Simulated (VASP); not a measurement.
Runs of VASP 6.6.1 on La. The structure is that of space group Im-3m (No. 229), or close to it. The cells are those of the table. This isn't the form of La at room conditions, which is double hcp.

```tsv
level	spin	fixed moment (μB)	cell	k mesh	cutoff (eV)	smearing	grid for exact exchange (PRECFOCK)	share of exact exchange	gap on the mesh (eV)	pressure (GPa)	moment (μB)
rpbe exchange, lyp correlation	non-collinear, typed start	-	a = 3.811 Å, angles 109.5°, 1 atom	7 × 7 × 7	500	methfessel-paxton 0.05 eV	-	-	none	0.0	0.51
r2SCAN50	off	-	a = 3.727 Å, angles 109.5°, 1 atom	6 × 6 × 6	520	gaussian 0.025 eV	Normal	0.5	none	0.7	-
r2SCAN50	off	-	a = 3.751 Å, angles 109.5°, 1 atom	6 × 6 × 6	520	gaussian 0.025 eV	Normal	0.5	none	(b)	-
BLYP	collinear, zero start	0.0	a = 3.525 Å, angles 109.5°, 1 atom	9 × 9 × 9	500	fermi-dirac 0.025 eV	-	-	-	(a)	0.00
```

Alike in all rows: task single point; potentials or basis VASP PAW PBE potentials, release 64 (La).

Estimate the missing entries.

(a) 5.8; (b) 0.1.

Caveats: the PAW data sets were made with another functional, which shifts forces and pressure a little; spin-orbit coupling is left out, which moves the levels of the heavy elements; the cell stands under pressure (at least some runs); the total moment is fixed, so each spin has its own Fermi level (at least some runs).

A k mesh can miss the band edges, and the runs leave out spin-orbit coupling on La.

A gap of «none» marks levels without a gap at the run's occupations.

Timing: 4 timed runs behind this needed 43 s to 12 min of wall time each, on one MPI rank of Intel Xeon 6975P-C (Granite Rapids) or Intel Xeon Platinum 8488C (Sapphire Rapids). For example: BLYP single point, 43 s; r2SCAN50 single point (2 runs), 10 to 12 min each. Launch command of the longest: `mpirun -np 1 vasp_std > vasp.out`. This isn't a like-for-like benchmark. The hosts were shared with other jobs.
